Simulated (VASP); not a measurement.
# Fe (Fmmm) in VASP: notebook

Aim: see how the results for Fe move with the level of theory and the settings. Levels: PBE, PBEsol, revPBE. Tasks: single point.

Everything below comes from runs of VASP 6.6.1. Logs are shortened: lines on timing, memory, paths and dates and some standing lists are left out, and cuts for length are marked.

## 1. The cell of the first run

The structure is orthorhombic, space group Fmmm (No. 69). Conventional cell: a = 2.997 Å, b = 3.883 Å, c = 3.930 Å, α = 90.00°, β = 90.00°, γ = 90.00°. Within 3.2 Å of Fe (site symmetry mmm) lie 14 Fe at 2.45 to 3.00 Å.

## 2. Single point, PBE, collinear spin, ferromagnetic start

INCAR

```
PREC = Accurate
ENCUT = 520
EDIFF = 1E-7
ISMEAR = 0
SIGMA = 0.022
LREAL = F
LASPH = T
NELM = 150
ALGO = Fast
ISIF = 2
LWAVE = F
LCHARG = F
ISPIN = 2
MAGMOM = 3
LORBIT = 11
LMAXMIX = 4
GGA = PE
NBANDS = 14
```

KPOINTS

```
regular mesh
0
Gamma
  13 13 13
```

POSCAR

```
Fe
1.0
    0.0000000000      1.9417396906      1.9651051623
    1.4984397099      0.0000000000      1.9651051623
    1.4984397099      1.9417396906      0.0000000000
Fe
1
Direct
    0.0000000000      0.0000000000      0.0000000000
```

Potentials or basis: VASP PAW PBE potentials, release 64 (Fe).

Started as:

```bash
> cat potpaw_PBE.64/Fe/POTCAR > POTCAR
> mpirun -np 1 vasp_std > vasp.out
```

OUTCAR:

```text
PREC = Accurate
   ENCUT = 520
   EDIFF = 1E-7
   ISMEAR = 0
   LREAL = F
   LASPH = T
   NELM = 150
   ISIF = 2
   ISPIN = 2
   LORBIT = 11
   GGA = PE

 ion  position               nearest neighbor table
   1  0.000  0.000  0.000-

  LATTYP: Found a face centered orthorhombic cell.
 ALAT       =     2.9968794198
 B/A-ratio  =     1.2958410524
 C/A-ratio  =     1.3114342535

  Lattice vectors:

 A1 = (   0.0000000000,   1.9417396906,   1.9651051623)
 A2 = (   1.4984397099,   0.0000000000,   1.9651051623)
 A3 = (   1.4984397099,   1.9417396906,   0.0000000000)

Analysis of symmetry for initial positions (statically):
=====================================================================
 Subroutine PRICEL returns:
 Original cell was already a primitive cell.

 Routine SETGRP: Setting up the symmetry group for a
 face centered orthorhombic supercell.

 Subroutine GETGRP returns: Found  8 space group operations
 (whereof  8 operations were pure point group operations)
 out of a pool of  8 trial point group operations.

The static configuration has the point symmetry D_2h.

Analysis of symmetry for dynamics (positions and initial velocities):
=====================================================================
 Subroutine PRICEL returns:
 Original cell was already a primitive cell.

 Routine SETGRP: Setting up the symmetry group for a
 face centered orthorhombic supercell.

 Subroutine GETGRP returns: Found  8 space group operations
 (whereof  8 operations were pure point group operations)
 out of a pool of  8 trial point group operations.

The dynamic configuration has the point symmetry D_2h.

Analysis of structural, dynamic, and magnetic symmetry:
=====================================================================
 Subroutine PRICEL returns:
 Original cell was already a primitive cell.

 Routine SETGRP: Setting up the symmetry group for a
 face centered orthorhombic supercell.

 Subroutine GETGRP returns: Found  8 space group operations
 (whereof  8 operations were pure point group operations)
 out of a pool of  8 trial point group operations.

The overall configuration has the point symmetry D_2h.

 Subroutine INISYM returns: Found  8 space group operations
 (whereof  8 operations are pure point group operations),
 and found     1 'primitive' translations

----------------------------------------------------------------------------------------

                                     Primitive cell

  volume of cell :      11.4353

  direct lattice vectors                    reciprocal lattice vectors
     0.000000000  1.941739691  1.965105162    -0.333680426  0.257501045  0.254439309
     1.498439710  0.000000000  1.965105162     0.333680426 -0.257501045  0.254439309
     1.498439710  1.941739691  0.000000000     0.333680426  0.257501045 -0.254439309

  length of vectors
     2.762605894  2.471226388  2.452687218     0.492329947  0.492329947  0.492329947

  position of ions in fractional coordinates (direct lattice)
     0.000000000  0.000000000  0.000000000

  ion indices of the primitive-cell ions
   primitive index   ion index
                 1           1

----------------------------------------------------------------------------------------

 KPOINTS: regular mesh

Automatic generation of k-mesh.
 Grid dimensions read from file:
 generate k-points for:   13   13   13

 Generating k-lattice:

  Cartesian coordinates                     Fractional coordinates (reciprocal lattice)
    -0.025667725  0.019807773  0.019572255     0.076923077  0.000000000  0.000000000
     0.025667725 -0.019807773  0.019572255     0.000000000  0.076923077 -0.000000000
     0.025667725  0.019807773 -0.019572255     0.000000000 -0.000000000  0.076923077

  Length of vectors
     0.037871534  0.037871534  0.037871534

  Shift w.r.t. Gamma in fractional coordinates (k-lattice)
     0.000000000  0.000000000  0.000000000

 Subroutine IBZKPT returns following result:
 ===========================================

 Found    343 irreducible k-points:

 Following reciprocal coordinates:
            Coordinates               Weight
  0.000000  0.000000  0.000000      1.000000
  0.076923  0.000000 -0.000000      8.000000
  0.153846 -0.000000  0.000000      8.000000
  0.230769 -0.000000 -0.000000      8.000000
  0.307692 -0.000000  0.000000      8.000000
  0.384615  0.000000  0.000000      8.000000
[... 16 lines left out ...]
  0.384615  0.153846  0.000000      8.000000
  0.461538  0.153846 -0.000000      8.000000
 [... further k-points ...]
   k-points           NKPTS =    343   k-points in BZ     NKDIM =    343   number of bands    NBANDS=     14
   number of dos      NEDOS =    301   number of ions     NIONS =      1
   total plane-waves  NPLWV =   7776
   dimension x,y,z NGX =    24 NGY =   18 NGZ =   18
   dimension x,y,z NGXF=    48 NGYF=   36 NGZF=   36
   ions per type =               1
   NGX,Y,Z   is equivalent  to a cutoff of  14.44, 12.11, 12.20 a.u.
[... 33 lines left out ...]
  Fermi-wavevector in a.u.,A,eV,Ry     =   1.453303  2.746344 28.736719  2.112089
  Thomas-Fermi vector in A             =   2.570585
   LORBIT       =     11    0 simple, 1 ext, 2 COOP (PROOUT), +10 PAW based schemes
   GGA     = PE    functional components
   LHFCALC =     F    Hartree Fock is set to
   AEXX    =    0.0000 exact exchange contribution
   IVDW    =     0    specifies the selected vdW correction
   LEPSILON=     F    determine dielectric tensor
   LRPA    =     F    only Hartree local field effects (RPA)
 spin polarized calculation
 RMM-DIIS sequential band-by-band and
 Gauss-broadening in eV      SIGMA  =   0.02
  energy-cutoff  :      520.00
  volume of cell :       11.44
 maximum number of plane-waves:       337
 NGX is ok and might be reduce to    24
   NGX = 11   NGY =  9   NGZ =  9

 number of electron       8.0000000 magnetization       2.1906442

 Free energy of the ion-electron system (eV)
  ---------------------------------------------------
  ext. energy  EPLUGINS =         0.00000000
  ---------------------------------------------------
  free energy    TOTEN  =        -8.22115163 eV

  energy without entropy =       -8.22081001  energy(sigma->0) =       -8.22098082

 E-fermi :   5.7898     XC(G=0): -13.0783

 val. band max:        5.7890451058   @ k =  -0.3846   0.1538   0.0769
 cond. band min:       5.7910117765   @ k =   0.0000   0.4615   0.4615
 fundamental gap:      0.0019666707
 Fermi energy:         5.7897722393

 spin component 1

 k-point     1 :       0.0000    0.0000    0.0000
  band No.  band energies     occupation
      1      -2.6331      1.00000
      2       3.3364      1.00000
      3       3.4179      1.00000
      4       3.7479      1.00000
      5       4.4396      1.00000
      6       4.8245      1.00000
      7      29.6406      0.00000
      8      31.1188      0.00000
      9      31.3764      0.00000
     10      35.2905      0.00000
     11      36.3652      0.00000
     12      36.6162      0.00000
     13      37.1447      0.00000
     14      37.2387      0.00000
[... 375 lines left out ...]
 k-point    24 :       0.4615    0.1538   -0.0000
  band No.  band energies     occupation
      1       1.3098      1.00000
      2       2.6436      1.00000
      3       3.4229      1.00000
      4       4.4638      1.00000
      5       5.1914      1.00000
      6       7.0649      0.00000
      7      15.5259      0.00000
      8      21.3615      0.00000
      9      26.0103      0.00000
     10      31.6691      0.00000
     11      34.9344      0.00000
     12      38.3587      0.00000
     13      44.6983      0.00000
     14      46.3293      0.00000

 [... further k-points ...]

 spin component 2

 k-point     1 :       0.0000    0.0000    0.0000
  band No.  band energies     occupation
      1      -2.4748      1.00000
      2       5.1514      1.00000
      3       5.3147      1.00000
      4       5.8033      0.19183
      5       7.0678      0.00000
      6       7.6784      0.00000
      7      29.3481      0.00000
      8      30.8920      0.00000
      9      31.1908      0.00000
     10      35.6332      0.00000
     11      36.3691      0.00000
     12      37.6602      0.00000
     13      37.7789      0.00000
     14      37.8527      0.00000
[... 375 lines left out ...]
 k-point    24 :       0.4615    0.1538   -0.0000
  band No.  band energies     occupation
      1       2.2960      1.00000
      2       4.4006      1.00000
      3       4.7113      1.00000
      4       6.9279      0.00000
      5       7.8415      0.00000
      6       8.8438      0.00000
      7      16.4814      0.00000
      8      21.8899      0.00000
      9      26.5040      0.00000
     10      31.8353      0.00000
     11      35.3062      0.00000
     12      38.8575      0.00000
     13      44.8332      0.00000
     14      46.9269      0.00000

 [... further k-points ...]

------------------------ aborting loop because EDIFF is reached ----------------------------------------

  FORCE on cell =-STRESS in cart. coord.  units (eV):
  Direction    XX          YY          ZZ          XY          YZ          ZX
  --------------------------------------------------------------------------------------
  -------------------------------------------------------------------------------------
  Total       -0.4500999      0.1238518      0.0778276      0.0000000      0.0000000      0.0000000
  in kB      -63.0628272     17.3526875     10.9043072      0.0000000      0.0000000      0.0000000
  external PRESSURE =     -11.6019442 kB  Pullay stress =       0.0000000 kB

 VOLUME and BASIS-vectors are now :
 -----------------------------------------------------------------------------
  energy-cutoff  :      520.00
  volume of cell :       11.44
      direct lattice vectors                 reciprocal lattice vectors
     0.000000000  1.941739691  1.965105162    -0.333680426  0.257501045  0.254439309
     1.498439710  0.000000000  1.965105162     0.333680426 -0.257501045  0.254439309
     1.498439710  1.941739691  0.000000000     0.333680426  0.257501045 -0.254439309

 POSITION                                       TOTAL-FORCE (eV/Angst)
 -----------------------------------------------------------------------------------
      0.00000      0.00000      0.00000         0.000000      0.000000      0.000000
 -----------------------------------------------------------------------------------
    total drift:                                0.000000     -0.000000      0.000000

  FREE ENERGIE OF THE ION-ELECTRON SYSTEM (eV)
  ---------------------------------------------------
  free  energy   TOTEN  =        -8.2211516286 eV

  energy  without entropy=       -8.2208100107  energy(sigma->0) =       -8.22098082

 total charge

# of ion       s       p       d       tot
------------------------------------------
    1        0.484   0.535   6.237   7.256

 magnetization (x)

# of ion       s       p       d       tot
------------------------------------------
    1       -0.015  -0.057   2.263   2.190
```

Run time: 87 s. Hardware: 1 thread of Intel Xeon 8259CL, shared host; peak memory 0.2 GiB.

Results:

```yaml
Free_energy: -8.2212 eV
Pressure: -1.2 GPa
Net_moment: 2.19 μB per cell
Site_moments: Fe +2.19 μB
Valence_electrons_inside_the_program's_atomic_spheres: Fe 7.26
```

Stress tensor (GPa, compression positive):
```
-6.31  0.00  0.00
 0.00  1.74  0.00
 0.00  0.00  1.09
```

Levels at points of the mesh, in eV from the Fermi level:
Spin up:
| k point | band 1 | band 2 | band 3 | band 4 | band 5 | band 6 | band 7 | band 8 | band 9 | band 10 |
| --- | --- | --- | --- | --- | --- | --- | --- | --- | --- | --- |
| (0.00, 0.00, 0.00) | -8.42 | -2.45 | -2.37 | -2.04 | -1.35 | -0.97 | 23.85 | 25.33 | 25.59 | 29.50 |
Spin down:
| k point | band 1 | band 2 | band 3 | band 4 | band 5 | band 6 | band 7 | band 8 |
| --- | --- | --- | --- | --- | --- | --- | --- | --- |
| (0.00, 0.00, 0.00) | -8.26 | -0.64 | -0.48 | 0.01 | 1.28 | 1.89 | 23.56 | 25.10 |

## 3. Single point, PBEsol

INCAR

```
  PREC = Accurate
  ENCUT = 520
  EDIFF = 1E-6
  ISMEAR = -1
  SIGMA = 0.05
  LREAL = F
  LASPH = T
  NELM = 100
  ALGO = Fast
  ISIF = 2
  LWAVE = F
  LCHARG = T
  GGA = PS
  LELF = T
  LVHAR = T
  NBANDS = 10
```

KPOINTS

```
Automatic mesh
0
Gamma
  13 13 13
```

POSCAR is that of step 2.

Potentials or basis: VASP PAW PBE potentials, release 64 (Fe).

Started as:

```bash
> cat potpaw_PBE.64/Fe/POTCAR > POTCAR
> mpirun -np 1 vasp_std > vasp.out
```

Run time: 42 s. Hardware: 1 thread of Intel Xeon 8259CL, shared host; peak memory 0.16 GiB.

It converged, with:

```yaml
Free_energy: -8.4435 eV
Pressure: -29.0 GPa
Band_gap_on_the_k_mesh: zero (bands 4 and 5 overlap by 1.72 eV)
```

Stress tensor (GPa, compression positive):
```
-14.07   0.00   0.00
  0.00 -35.32   0.00
  0.00   0.00 -37.69
```

Levels at points of the mesh, in eV from the Fermi level:
```csv
k point,band 1,band 2,band 3,band 4,band 5,band 6,band 7,band 8,band 9
"(0.00, 0.00, 0.00)",-8.40,-1.75,-1.63,-1.24,-0.32,0.17,23.72,25.21,25.49
```

Caveat: the cell stands under tension; the PAW data sets were made with another functional, which shifts forces and pressure a little; the run has no spin polarisation.

## 4. Single point, PBEsol, collinear spin, ferromagnetic start

INCAR

```
PREC = Accurate
ENCUT = 520
EDIFF = 1E-6
ISMEAR = -1
SIGMA = 0.05
LREAL = F
LASPH = T
NELM = 150
ALGO = Fast
ISIF = 2
LWAVE = F
LCHARG = T
ISPIN = 2
MAGMOM = -2.74
LORBIT = 11
LMAXMIX = 4
GGA = PS
LELF = T
LVHAR = T
NBANDS = 14
```

KPOINTS

```
regular mesh
0
Gamma
  13 13 13
```

POSCAR is that of step 3.

Started as:

```bash
> cat potpaw_PBE.64/Fe/POTCAR > POTCAR
> mpirun -np 1 vasp_std > vasp.out
```

It took 2 min on 1 thread of Intel Xeon 8259CL, shared host; peak memory 0.2 GiB.

Results (log left out):

```yaml
Free_energy: -8.8807 eV
Pressure: -10.4 GPa
Net_moment: -2.20 μB per cell
Site_moments: Fe -2.19 μB
Valence_electrons_inside_the_program's_atomic_spheres: Fe 7.26
```

Stress tensor (GPa, compression positive):
```
-15.50   0.00   0.00
  0.00  -7.21   0.00
  0.00   0.00  -8.62
```

Levels at points of the mesh, in eV from the Fermi level:
Spin up:
```
           k point  band 1  band 2  band 3  band 4  band 5  band 6
(0.00, 0.00, 0.00)   -8.26   -0.61   -0.47    0.02    1.22    1.81
```
Spin down:
| k point | band 2 | band 3 | band 4 | band 5 | band 6 | band 7 | band 8 | band 9 |
| --- | --- | --- | --- | --- | --- | --- | --- | --- |
| (0.00, 0.00, 0.00) | -2.48 | -2.38 | -2.05 | -1.31 | -0.92 | 23.75 | 25.23 | 25.49 |

Caveat: the cell stands under tension; the PAW data sets were made with another functional, which shifts forces and pressure a little.

## 5. Single point, PBEsol, collinear spin, ferromagnetic start

INCAR

```
  ALGO = Fast
  EDIFF = 1E-6
  ENCUT = 520
  GGA = PS
  ISIF = 2
  ISMEAR = -1
  ISPIN = 2
  LASPH = True
  LCHARG = False
  LMAXMIX = 4
  LORBIT = 11
  LREAL = False
  LWAVE = False
  MAGMOM = 4.5
  NBANDS = 14
  NELM = 150
  PREC = Accurate
  SIGMA = 0.05
```

KPOINTS

```
k-points
0
Gamma
  13 13 13
```

POSCAR is that of step 4.

Started as:

```bash
> cat potpaw_PBE.64/Fe/POTCAR > POTCAR
> mpirun -np 1 vasp_std > vasp.out
```

Run time: 1.8 min. Hardware: 1 thread of Intel Xeon 8259CL, shared host; peak memory 0.2 GiB.

The run converged. Its results:

| Item | Value |
| --- | --- |
| Free energy | -8.8807 eV |
| Pressure | -10.3 GPa |
| Net moment | 2.20 μB per cell |
| Site moments | Fe +2.19 μB |
| Valence electrons inside the program's atomic spheres | Fe 7.26 |

Stress tensor (GPa, compression positive):
```
-15.37   0.00   0.00
  0.00  -7.08   0.00
  0.00   0.00  -8.49
```

Levels at points of the mesh, in eV from the Fermi level:
Spin up:
```csv
k point,band 3,band 4,band 5,band 6,band 7,band 8
"(0.00, 0.00, 0.00)",-2.38,-2.05,-1.31,-0.92,23.75,25.23
```
Spin down:
| k point | band 1 | band 2 | band 3 | band 4 | band 5 | band 6 | band 7 | band 8 |
| --- | --- | --- | --- | --- | --- | --- | --- | --- |
| (0.00, 0.00, 0.00) | -8.25 | -0.61 | -0.47 | 0.02 | 1.22 | 1.81 | 23.64 | 25.17 |

Caveat: the cell stands under tension; the PAW data sets were made with another functional, which shifts forces and pressure a little.

## 6. Single point, revPBE, collinear spin, ferromagnetic start

INCAR

```
ALGO     = Normal         # electronic algorithm
EDIFF    = 1E-6           # SCF threshold, eV
ENCUT    = 520            # plane-wave cutoff, eV
GGA      = RE             # functional
ISIF     = 2              # what is computed and relaxed
ISMEAR   = -1             # smearing method
ISPIN    = 2              # spin polarisation
LASPH    = T              # aspherical terms in the spheres
LCHARG   = F              # write CHGCAR
LMAXMIX  = 4              # l up to which the mixer works
LORBIT   = 11             # projections on sites
LREAL    = F              # projectors in reciprocal space
LWAVE    = F              # write WAVECAR
MAGMOM   = 3              # initial moments
NBANDS   = 14             # bands
NELM     = 150            # most SCF steps
PREC     = Accurate       # precision mode
SIGMA    = 0.05           # smearing width, eV
```

KPOINTS is that of step 5.

POSCAR is that of step 5.

Potentials or basis: VASP PAW PBE potentials, release 64 (Fe).

Started as:

```bash
> cat potpaw_PBE.64/Fe/POTCAR > POTCAR
> mpirun -np 1 vasp_std > vasp.out
```

Run time: 41 s. Hardware: 1 thread of Intel Xeon 6975P-C (Granite Rapids), shared host; peak memory 0.2 GiB.

It converged, with:

| Property | Result |
| --- | --- |
| Free energy | -7.8409 eV |
| Pressure | 3.5 GPa |
| Net moment | 2.23 μB per cell |
| Site moments | Fe +2.23 μB |
| Valence electrons inside the program's atomic spheres | Fe 7.25 |

Stress tensor (GPa, compression positive):
```
-1.36  0.00  0.00
 0.00  6.71  0.00
 0.00  0.00  5.24
```

Levels at points of the mesh, in eV from the Fermi level:
Spin up:
| k point | band 1 | band 2 | band 3 | band 4 | band 5 | band 6 | band 7 | band 8 | band 9 | band 10 |
| --- | --- | --- | --- | --- | --- | --- | --- | --- | --- | --- |
| (0.00, 0.00, 0.00) | -8.40 | -2.46 | -2.38 | -2.06 | -1.36 | -0.98 | 23.85 | 25.33 | 25.59 | 29.52 |
Spin down:
| k point | band 1 | band 2 | band 3 | band 4 | band 5 | band 6 | band 7 | band 8 |
| --- | --- | --- | --- | --- | --- | --- | --- | --- |
| (0.00, 0.00, 0.00) | -8.26 | -0.58 | -0.42 | 0.08 | 1.34 | 1.97 | 23.50 | 25.05 |

Caveat: the cell stands under pressure; the PAW data sets were made with another functional, which shifts forces and pressure a little.

## 7. Overview

| level | spin | smearing | gap on the mesh (eV) | pressure (GPa) | moment (μB) |
| --- | --- | --- | --- | --- | --- |
| PBE | collinear, ferromagnetic start | gaussian 0.022 eV | none | -1.2 | 2.19 |
| PBEsol | off | fermi-dirac 0.05 eV | none | -29.0 | - |
| PBEsol | collinear, ferromagnetic start | fermi-dirac 0.05 eV | none | -10.3 | 2.20 |
| revPBE | collinear, ferromagnetic start | fermi-dirac 0.05 eV | none | 3.5 | 2.23 |

Alike in all rows: task single point; potentials or basis VASP PAW PBE potentials, release 64 (Fe); cell as given; k mesh 13 × 13 × 13; cutoff (eV) 520.

The pressure there spans -29.0 GPa (PBEsol) to 3.5 GPa (revPBE); a positive pressure means that this level wants a larger cell, a negative one a smaller.

Caveats: the PAW data sets were made with another functional, which shifts forces and pressure a little (at least some runs); the cell stands under tension (at least some runs); the cell stands under pressure (at least some runs).

Total energies depend on the potentials used, so only differences within one code and one set of settings carry meaning.
